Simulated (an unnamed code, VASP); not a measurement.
# Two plane-wave programs on Hf

INCAR

```
  ALGO = Normal
  EDIFF = 1E-7
  ENCUT = 520
  GGA = CA
  ISIF = 2
  ISMEAR = 1
  LASPH = T
  LCHARG = F
  LREAL = F
  LWAVE = F
  NBANDS = 17
  NELM = 100
  PREC = Accurate
  SIGMA = 0.6
```

The input KPOINTS:

```
k-points
0
Gamma
  12 12 7
```

POSCAR

```
Hf
1.0
    3.1183974891      0.0000000000      0.0000000000
   -1.5591987445      2.7006114446      0.0000000000
    0.0000000000      0.0000000000      4.9475473504
Hf
2
Direct
    0.3333333333      0.6666666667      0.2500000000
    0.6666666667      0.3333333333      0.7500000000
```

Input for the unnamed code:

```yaml
crystal:
  lattice:
    - [3.1183974891, 0.0, 0.0]
    - [-1.5591987445, 2.7006114446, 0.0]
    - [0.0, 0.0, 4.9475473504]
  atoms:
    - { symbol: Hf, position: [0.3333333333, 0.6666666667, 0.25] }
    - { symbol: Hf, position: [0.6666666667, 0.3333333333, 0.75] }
hamiltonian:
  xc: lda
  pseudopotentials:
    kind: paw
    paw:
      Hf: "pseudopotentials/Hf.paw"
basis:
  ecutwfc: 420
  fft_grid_basis: typed
kpoints:
  mp_grid: { grid: [12, 12, 7], shift: [0, 0, 0] }
magnetization:
  spin_polarized: false
scf:
  occupations: { method: cold, width: 0.6 }
  lower_state_search: "off"
output:
  stress: true
  write_density: true
  write_potential: true
  elf: true
  volumetric_format: npy
```

Alike in both runs: task single point; functional LDA; k mesh 12 × 12 × 7; no spin polarisation.

```csv
,VASP,unnamed code
version,VASP 6.6.1,unnamed code
potentials or method,"VASP PAW LDA potentials, release 64 (Hf_pv), cutoff 520 eV","plane waves (420 eV) with PAW, scalar-relativistic"
occupations,"methfessel-paxton of order 1, width 0.6 eV","cold, width 0.6 eV"
valence electrons in the cell,20,52
```

The unnamed code gave:

- pressure (GPa): -0.3

**Question.** Estimate VASP's values.

**Answer.** Pressure (GPa): -0.2.

LDA's correlation is that of Perdew and Zunger in VASP and of Perdew and Wang (1992) in the unnamed code. VASP's potentials hold 20 valence electrons a cell and the unnamed code's 52, so a difference there can come from the potentials and not from the codes.

Spin-orbit coupling is off throughout.

Run times:

|  | unnamed code | VASP |
| --- | --- | --- |
| wall time | 2.6 s | not given |
| run on | 2 threads | 1 core |
| processor | Arm Neoverse V2 | Intel Xeon 6975P-C (Granite Rapids) |
| launch command | `dft run input.yaml --threads 2 --pin off --max-ram 5120MiB --backend cpu --events-out ev --progress --plain --runs-dir out` | `mpirun -np 1 vasp_std > vasp.out` |

Each run was timed once on a host shared with other jobs, which can slow it. A time includes anything else that the run computed. The unnamed code was a development build. These times show the scale of the cost.
